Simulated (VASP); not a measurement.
# In16P15S (a cell with a defect) in VASP: single point with PBE

Aim: the single point of In16P15S (a cell with a defect) with PBE.

All numbers are computed with VASP 6.6.1; they aren't measurements. Logs are shortened: lines on timing, memory, paths and dates and some standing lists are left out, and cuts for length are marked.

## Step 1: The cell of the first run

The cell holds a defect, 32 atoms: a = 10.233 Å, b = 10.233 Å, c = 10.233 Å, α = 109.47°, β = 109.47°, γ = 109.47°.

## Step 2: Single point, PBE, collinear spin

INCAR reads:

```
PREC = Accurate ; ENCUT = 400
EDIFF = 1E-6 ; ISMEAR = 0
SIGMA = 0.01 ; LREAL = Auto
LASPH = True ; NELM = 200
ALGO = Normal ; ISIF = 2
LWAVE = False ; LCHARG = False
ISPIN = 2 ; MAGMOM = 0.01 0.01 0.01 0.01 0.01 0.01 0.04 0.01 0.04 0.01 0.01 0.04 0.01 0.01 0.01 0.04 0.02 0.01 0.02 0.01 0.02 0.02 0.02 0.02 0.02 0.01 0.02 0.02 0.02 0.02 0.02 0.04
LORBIT = 11 ; NUPDOWN = 1.0
GGA = PE ; NBANDS = 170
GGA_COMPAT = False
```

KPOINTS reads:

```
Automatic mesh
0
Gamma
  1 1 1
  0.25 0.25 0.25
```

POSCAR reads:

```
In16P15S
1.0
   -5.9082634700      5.9082634700     -5.9082634700
    5.9082634700      5.9082634700      5.9082634700
    5.9082634700     -5.9082634700     -5.9082634700
In P S
16 15 1
Direct
    0.0002214112     -0.0000532589      0.0008861508
    0.0003671002      0.2506778569      0.7496975428
   -0.0017550724      0.4989077139      0.4998566357
   -0.0012080997      0.7498342615      0.2488036170
    0.2492804262      0.0008469953      0.7505912095
    0.2481180820      0.2490022125      0.4994771378
    0.2428240823      0.4936760060      0.2436365231
    0.2480086906      0.7497087722     -0.0013995552
    0.4994438335      0.0062463955      0.4998575843
    0.4995151569      0.2488755727      0.2487180730
    0.4994448566      0.4992293179     -0.0006078970
    0.4992332101      0.7497437805      0.7558896992
    0.7500828957      0.0007074859      0.2497580040
    0.7489296017      0.2504977213      0.0001829925
    0.7497836979      0.4999672350      0.7506189566
    0.7553835916      0.7499955964      0.4997452211
   -0.0002588134      0.0014949196      0.7515409455
   -0.0008570717      0.2497918428      0.4996354902
   -0.0015761646      0.5007457985      0.2508170800
   -0.0009282786      0.7498389032     -0.0003924533
    0.2477632977     -0.0011566430      0.4997315298
    0.2507118058      0.2495345979      0.2509436635
    0.2504118731      0.5011228007     -0.0005693605
    0.2475832139      0.7498715427      0.7484456973
    0.4990941936     -0.0015746293      0.2479363769
    0.4992306955      0.2498925302     -0.0003517449
    0.4989155591      0.4980691081      0.7487071513
    0.7507677054      0.0014084701      0.0001074498
    0.7511517656      0.2505793444      0.7513420804
    0.7479592965      0.4982781621      0.4997707718
    0.7485420619      0.7500513383      0.2482858669
    0.4992186537      0.7498950628      0.4997296679
```

Potentials or basis: VASP PAW PBE potentials, release 64 (In_d, P, S).

On the command line:

```
$ cat potpaw_PBE.64/In_d/POTCAR potpaw_PBE.64/P/POTCAR potpaw_PBE.64/S/POTCAR > POTCAR
$ mpirun -np 1 vasp_std > vasp.out
```

OUTCAR:

```text
PREC = Accurate
   ENCUT = 400
   EDIFF = 1E-6
   ISMEAR = 0
   LREAL = Auto
   LASPH = True
   NELM = 200
   ISIF = 2
   ISPIN = 2
   LORBIT = 11
   NUPDOWN = 1.0
   GGA = PE

 ion  position               nearest neighbor table
   1  0.000  1.000  0.001-  20 2.55  28 2.56  17 2.56  22 2.56
   2  0.000  0.251  0.750-  18 2.55  17 2.55  29 2.56  23 2.56
   3  0.998  0.499  0.500-  18 2.55  24 2.55  19 2.56  30 2.56
   4  0.999  0.750  0.249-  20 2.55  21 2.55  19 2.55  31 2.56
   5  0.249  0.001  0.751-  26 2.55  21 2.56  24 2.56  17 2.56
   6  0.248  0.249  0.499-  18 2.55  22 2.55  27 2.56  21 2.56
[... 24 lines left out ...]
  31  0.749  0.750  0.248-  16 2.55  11 2.55  13 2.55   4 2.56
  32  0.499  0.750  0.500-  16 2.62  12 2.62   9 2.62   7 2.62

  LATTYP: Found a body centered cubic cell.
 ALAT       =    11.8165269400

  Lattice vectors:

 A1 = (  -5.9082634700,   5.9082634700,  -5.9082634700)
 A2 = (   5.9082634700,   5.9082634700,   5.9082634700)
 A3 = (   5.9082634700,  -5.9082634700,  -5.9082634700)

Analysis of symmetry for initial positions (statically):
=====================================================================
 Subroutine PRICEL returns:
 Original cell was already a primitive cell.

 Routine SETGRP: Setting up the symmetry group for a
 body centered cubic supercell.

 Subroutine GETGRP returns: Found  1 space group operations
 (whereof  1 operations were pure point group operations)
 out of a pool of 48 trial point group operations.

The static configuration has the point symmetry C_1 .

Analysis of symmetry for dynamics (positions and initial velocities):
=====================================================================
 Subroutine PRICEL returns:
 Original cell was already a primitive cell.

 Routine SETGRP: Setting up the symmetry group for a
 body centered cubic supercell.

 Subroutine GETGRP returns: Found  1 space group operations
 (whereof  1 operations were pure point group operations)
 out of a pool of 48 trial point group operations.

The dynamic configuration has the point symmetry C_1 .

Analysis of structural, dynamic, and magnetic symmetry:
=====================================================================
 Subroutine PRICEL returns:
 Original cell was already a primitive cell.

 Routine SETGRP: Setting up the symmetry group for a
 body centered cubic supercell.

 Subroutine GETGRP returns: Found  1 space group operations
 (whereof  1 operations were pure point group operations)
 out of a pool of 48 trial point group operations.

The overall configuration has the point symmetry C_1 .

 Subroutine INISYM returns: Found  1 space group operations
 (whereof  1 operations are pure point group operations),
 and found     1 'primitive' translations

----------------------------------------------------------------------------------------

                                     Primitive cell

  volume of cell :     824.9727

  direct lattice vectors                    reciprocal lattice vectors
    -5.908263470  5.908263470 -5.908263470     0.000000000  0.084627235 -0.084627235
     5.908263470  5.908263470  5.908263470     0.084627235  0.084627235  0.000000000
     5.908263470 -5.908263470 -5.908263470     0.084627235  0.000000000 -0.084627235

  length of vectors
    10.233412515 10.233412515 10.233412515     0.119680983  0.119680983  0.119680983

  position of ions in fractional coordinates (direct lattice)
     0.000221411  0.999946741  0.000886151
     0.000367100  0.250677857  0.749697543
     0.998244928  0.498907714  0.499856636
     0.998791900  0.749834261  0.248803617
     0.249280426  0.000846995  0.750591210
     0.248118082  0.249002213  0.499477138
[... 24 lines left out ...]
     0.748542062  0.750051338  0.248285867
     0.499218654  0.749895063  0.499729668

  ion indices of the primitive-cell ions
   primitive index   ion index
                 1           1
                 2           2
                 3           3
                 4           4
                 5           5
                 6           6
[... 24 lines left out ...]
                31          31
                32          32

----------------------------------------------------------------------------------------

 KPOINTS: Automatic mesh

Automatic generation of k-mesh.
 Grid dimensions read from file:
 generate k-points for:    1    1    1

 Generating k-lattice:

  Cartesian coordinates                     Fractional coordinates (reciprocal lattice)
     0.000000000  0.084627235 -0.084627235     1.000000000  0.000000000  0.000000000
     0.084627235  0.084627235  0.000000000     0.000000000  1.000000000  0.000000000
     0.084627235  0.000000000 -0.084627235     0.000000000  0.000000000  1.000000000

  Length of vectors
     0.119680983  0.119680983  0.119680983

  Shift w.r.t. Gamma in fractional coordinates (k-lattice)
     0.250000000  0.250000000  0.250000000

 Subroutine IBZKPT returns following result:
 ===========================================

 Found      1 irreducible k-points:

 Following reciprocal coordinates:
            Coordinates               Weight
  0.250000  0.250000  0.250000      2.000000
   k-points           NKPTS =      1   k-points in BZ     NKDIM =      1   number of bands    NBANDS=    170
   number of dos      NEDOS =    301   number of ions     NIONS =     32
   total plane-waves  NPLWV = 343000
   dimension x,y,z NGX =    70 NGY =   70 NGZ =   70
   dimension x,y,z NGXF=   140 NGYF=  140 NGZF=  140
   ions per type =              16  15   1
   NGX,Y,Z   is equivalent  to a cutoff of  11.37, 11.37, 11.37 a.u.
   NGXF,Y,Z  is equivalent  to a cutoff of  22.74, 22.74, 22.74 a.u.
 SYSTEM =  unknown system
   PREC   = accura    normal or accurate (medium, high low for compatibility)
   ISTART =      0    job   : 0-new  1-cont  2-samecut
   ICHARG =      2    charge: 1-file 2-atom 10-const
   ISPIN  =      2    spin polarized calculation?
   LNONCOLLINEAR =      F non collinear calculations
   LSORBIT =      F    spin-orbit coupling
   LASPH  =      T    aspherical Exc in radial PAW
   ENCUT  =  400.0 eV  29.40 Ry    5.42 a.u.  16.69 16.69 16.69*2*pi/ulx,y,z
   NELM   =    200;   NELMIN=  2; NELMDL= -5     # of ELM steps
   EDIFF  = 0.1E-05   stopping-criterion for ELM
   LREAL  =      T    real-space projection
   EDIFFG = 0.1E-04   stopping-criterion for IOM
   NSW    =      0    number of steps for IOM
   IBRION =     -1    ionic relax: 0-MD 1-quasi-New 2-CG
   NFREE  =      0    steps in history (QN), initial steepest desc. (CG)
   ISIF   =      2    stress and relaxation
   ISYM   =      2    0-nonsym 1-usesym 2-fastsym
   POTIM  = 0.5000    time-step for ionic-motion
   TEBEG  =    0.0;   TEEND  =   0.0 temperature during run
   PSTRESS=    0.0 pullay stress
   NELECT =     289.0000    total number of electrons
   NUPDOWN=       1.0000    fix difference up-down
   EMIN   =  10.00;   EMAX   =-10.00  energy-range for DOS
   EFERMI =   0.00;   METHOD = LEGACY
   ISMEAR =     0;   SIGMA  =   0.01  broadening in eV -4-tet -1-fermi 0-gaus
   EFERMI_NEDOS =   21; number of points for ismear=-14 and -15
   IALGO  =     38    algorithm
   IMIX   =      4    mixing-type and parameters
     AMIX     =   0.40;   BMIX     =  1.00
     AMIX_MAG =   1.60;   BMIX_MAG =  1.00
  volume/ion in A,a.u.               =      25.78       173.97
  Fermi-wavevector in a.u.,A,eV,Ry     =   1.154058  2.180853 18.120914  1.331850
  Thomas-Fermi vector in A             =   2.290697
   LORBIT       =     11    0 simple, 1 ext, 2 COOP (PROOUT), +10 PAW based schemes
   GGA     = PE    functional components
   LHFCALC =     F    Hartree Fock is set to
   AEXX    =    0.0000 exact exchange contribution
   IVDW    =     0    specifies the selected vdW correction
   LEPSILON=     F    determine dielectric tensor
   LRPA    =     F    only Hartree local field effects (RPA)
 spin polarized calculation
 Gauss-broadening in eV      SIGMA  =   0.01
  energy-cutoff  :      400.00
  volume of cell :      824.97
 maximum number of plane-waves:     14996
 NGX is ok and might be reduce to    70
   NGX = 33   NGY = 33   NGZ = 33

 number of electron     289.0000076 magnetization       1.0000081

 Free energy of the ion-electron system (eV)
  ---------------------------------------------------
  ext. energy  EPLUGINS =         0.00000000
  ---------------------------------------------------
  free energy    TOTEN  =      -131.46284763 eV

  energy without entropy =     -131.46284763  energy(sigma->0) =     -131.46284763

 E-fermi :   4.4798     XC(G=0):  -9.1603

 val. band max:        6.3061861027   @ k =   0.2500   0.2500   0.2500
 cond. band min:       6.4018736625   @ k =   0.2500   0.2500   0.2500
 fundamental gap:      0.0956875598
 Fermi energy:         6.3549763070

 spin component 1

 k-point     1 :       0.2500    0.2500    0.2500
  band No.  band energies     occupation
      1      -9.6089      1.00000
      2      -9.3570      1.00000
      3      -9.3570      1.00000
      4      -9.3522      1.00000
      5      -9.3521      1.00000
      6      -9.3520      1.00000
[... 148 lines left out ...]
    155       7.4682      0.00000
    156       7.4780      0.00000
 Fermi energy:         4.4798486812

 spin component 2

 k-point     1 :       0.2500    0.2500    0.2500
  band No.  band energies     occupation
      1      -9.5850      1.00000
      2      -9.3449      1.00000
      3      -9.3449      1.00000
      4      -9.3417      1.00000
      5      -9.3416      1.00000
      6      -9.3415      1.00000
[... 148 lines left out ...]
    155       7.4967      0.00000
    156       7.4974      0.00000
 [bands above 156 left out]

------------------------ aborting loop because EDIFF is reached ----------------------------------------

  FORCE on cell =-STRESS in cart. coord.  units (eV):
  Direction    XX          YY          ZZ          XY          YZ          ZX
  --------------------------------------------------------------------------------------
  -------------------------------------------------------------------------------------
  Total       12.2038169     12.2135311     12.2069418     -0.0040184     -0.0114941     -0.0015523
  in kB       23.7010023     23.7198683     23.7070712     -0.0078041     -0.0223226     -0.0030148
  external PRESSURE =      23.7093140 kB  Pullay stress =       0.0000000 kB

 VOLUME and BASIS-vectors are now :
 -----------------------------------------------------------------------------
  energy-cutoff  :      400.00
  volume of cell :      824.97
      direct lattice vectors                 reciprocal lattice vectors
    -5.908263470  5.908263470 -5.908263470     0.000000000  0.084627235 -0.084627235
     5.908263470  5.908263470  5.908263470     0.084627235  0.084627235  0.000000000
     5.908263470 -5.908263470 -5.908263470     0.084627235  0.000000000 -0.084627235

 POSITION                                       TOTAL-FORCE (eV/Angst)
 -----------------------------------------------------------------------------------
      5.91188      5.90402      5.90141        -0.002187      0.001437      0.005708
      5.90831     -2.94617     -2.95051         0.002666      0.000267      0.005018
      0.00307      5.89229     -5.90350        -0.003303      0.003164      0.000434
     -0.00091      8.86135     -2.94090         0.003758     -0.004218      0.001106
      2.96688     -2.95687     -5.90250        -0.001798      0.000426     -0.000967
      2.95627     -0.01392     -2.94582         0.001279     -0.000878     -0.006420
[... 24 lines left out ...]
      1.47586      7.38715     -1.45802         0.003137     -0.004318     -0.002872
      4.43360      4.42756     -1.47147         0.001930     -0.002065      0.001946
 -----------------------------------------------------------------------------------
    total drift:                               -0.003929      0.002940     -0.003248

  FREE ENERGIE OF THE ION-ELECTRON SYSTEM (eV)
  ---------------------------------------------------
  free  energy   TOTEN  =      -131.4628476254 eV

  energy  without entropy=     -131.4628476254  energy(sigma->0) =     -131.46284763

 total charge

# of ion       s       p       d       tot
------------------------------------------
    1        0.821   0.751   9.898  11.470
    2        0.821   0.751   9.898  11.470
    3        0.821   0.751   9.898  11.470
    4        0.821   0.751   9.898  11.470
    5        0.821   0.750   9.898  11.469
    6        0.821   0.751   9.898  11.470
[... 24 lines left out ...]
   31        1.028   1.495   0.000   2.523
   32        1.369   2.352   0.000   3.721
--------------------------------------------------
tot         29.995  36.564 158.368 224.928

 magnetization (x)

# of ion       s       p       d       tot
------------------------------------------
    1        0.006   0.005   0.000   0.011
    2        0.006   0.005   0.000   0.011
    3        0.006   0.005   0.000   0.011
    4        0.006   0.005   0.000   0.011
    5        0.006   0.005   0.000   0.011
    6        0.006   0.005   0.000   0.011
[... 24 lines left out ...]
   31        0.007   0.005   0.000   0.011
   32        0.044  -0.006   0.000   0.038
--------------------------------------------------
tot          0.340   0.178   0.000   0.518
```

It took 15 min on 1 thread of Intel Xeon 8259CL, shared host; peak memory 0.98 GiB.

Results:

- Free energy: -131.4628 eV
- Pressure: 2.4 GPa
- Largest force: 0.024 eV/Å
- Net moment: 1.00 μB per cell
- Site moments: In +0.01, +0.05 (each value once); P +0.01; S +0.04 μB
- Valence electrons inside the program's atomic spheres: In 11.47, 11.44 (each value once); P 2.52; S 3.72

Forces on the atoms (eV/Å):
```
In  -0.002  0.001  0.006
In   0.003  0.000  0.005
In  -0.003  0.003  0.000
In   0.004 -0.004  0.001
In  -0.002  0.000 -0.001
In   0.001 -0.001 -0.006
In  -0.016 -0.008  0.010
In   0.002  0.001 -0.003
In   0.008  0.012  0.010
In   0.005 -0.003  0.005
In  -0.002 -0.001  0.002
In   0.011 -0.014 -0.010
In  -0.001  0.002  0.000
In   0.003 -0.001 -0.004
In  -0.001  0.004 -0.003
In  -0.014  0.011 -0.016
P   -0.008 -0.003  0.004
P    0.002 -0.001  0.000
P   -0.006  0.005 -0.003
P   -0.003 -0.002 -0.002
P   -0.001  0.003 -0.002
P    0.002  0.002  0.008
P    0.002 -0.005 -0.003
P   -0.001  0.004 -0.007
P    0.008 -0.002 -0.002
P   -0.001 -0.001  0.000
P    0.004  0.005  0.003
P    0.001 -0.002 -0.001
P   -0.004 -0.006  0.005
P    0.004  0.006  0.003
P    0.003 -0.004 -0.003
S    0.002 -0.002  0.002
```

Caveat: the k points lie up to 0.75 Å⁻¹ apart; spin-orbit coupling is left out, which moves the levels of the heavy elements; the total moment is fixed, so each spin has its own Fermi level and the state may be an excited one.
